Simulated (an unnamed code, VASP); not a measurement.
# Ag: VASP beside the unnamed code

```
CELL_PARAMETERS angstrom
0.00000 2.84497 2.84497
2.84497 0.00000 2.84497
2.84497 2.84497 0.00000
ATOMIC_POSITIONS crystal
Ag 0.12500 0.12500 0.12500
Ag 0.87500 0.87500 0.87500
```

Alike in both runs: task relaxation of cell and atoms; functional RPBE; k mesh 10 × 10 × 10; occupations fermi-dirac, width 0.1 eV; no spin polarisation.

```csv
,VASP,unnamed code
version,VASP 6.6.1,unnamed code
potentials or method,"VASP PAW PBE potentials, release 64 (Ag), cutoff 600 eV","plane waves (420 eV) with PAW, scalar-relativistic"
valence electrons in the cell,22,38
```

The unnamed code gave:

* relaxed volume (Å³/atom): 32.41
* relaxed cell length with the largest relative difference (Å): 4.509

Question: Which values does VASP return?

Answer: Relaxed volume (Å³/atom): 32.52; relaxed cell length with the largest relative difference (Å): 4.514.

VASP's potentials were made for PBE, not for RPBE. VASP's potentials hold 22 valence electrons a cell and the unnamed code's 38, so a difference there can come from the potentials and not from the codes.

Noted on VASP's run: the volume moved by over 15 %.
